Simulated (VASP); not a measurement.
HoAuCl4: single point with PBE

HoAuCl4:

```xyz
6
Lattice="5.0748 0.0000 0.0000 -2.5374 4.3949 0.0000 0.0000 0.0000 7.6252" Properties=species:S:1:pos:R:3 pbc="T T T"
Ho    0.0000    0.0000    3.8126
Au    0.0000    0.0000    0.0000
Cl    0.0000    2.9300    5.8711
Cl    0.0000    2.9300    1.7541
Cl    2.5374    1.4650    1.7541
Cl    2.5374    1.4650    5.8711
```

The cell was generated, and may not be a known phase.

| Item | Value |
| --- | --- |
| Program | VASP 6.6.1 |
| Task | single point |
| Functional | PBE |
| Potentials or basis | VASP PAW PBE potentials, release 64 (Ho_3, Au, Cl), 4f in core |
| Cutoff | 500 eV |
| k mesh | 6 × 6 × 2 |
| Occupations | gaussian, width 0.1 eV |
| Spin | no spin polarisation |

```json
{"Pressure": "-6.4 GPa", "Largest force": "1.196 eV/Å", "Band gap on the k mesh": "zero (bands 24 and 25 overlap by 0.77 eV)"}
```

Forces on the atoms (eV/Å):
```
Ho   0.000  0.000  0.000
Au   0.000  0.000  0.000
Cl   0.000  0.000 -1.196
Cl   0.000  0.000  1.196
Cl   0.000  0.000  1.196
Cl   0.000  0.000 -1.196
```

Stress tensor (GPa, compression positive):
```
 -3.33   0.00   0.00
  0.00  -3.33   0.00
  0.00   0.00 -12.63
```

Levels at points of the mesh, in eV from the Fermi level:
| k point | band 22 | band 23 | band 24 | band 25 | band 26 | band 27 |
| --- | --- | --- | --- | --- | --- | --- |
| (0.00, 0.00, 0.00) | -0.94 | -0.85 | -0.85 | -0.79 | 1.24 | 1.34 |
| (0.50, 0.00, 0.00) | -0.93 | -0.41 | -0.30 | 0.37 | 1.47 | 1.71 |
| (0.00, 0.00, 0.50) | -1.33 | -0.67 | -0.67 | 0.15 | 0.63 | 1.35 |
| (0.50, 0.00, 0.50) | -0.97 | -0.50 | -0.22 | 0.71 | 1.11 | 1.65 |

Run time: 100 s on 1 thread of Intel(R) Xeon(R) Platinum 8488C (Sapphire Rapids), with other jobs on the host, peak memory 0.31 GiB.

Caveat: the k points lie up to 0.41 Å⁻¹ apart, too coarse for converged energies and pressures of a metal; spin-orbit coupling is left out, which moves the levels of the heavy elements; the 4f electrons are frozen in the core, so they carry no moment and show no levels; the run has no spin polarisation; forces of over 1 eV/Å act on the atoms, so gaps and moduli don't describe the material at rest. With open d or f shells a metallic result of PBE can be an artefact of self-interaction; +U or a hybrid may open a gap.
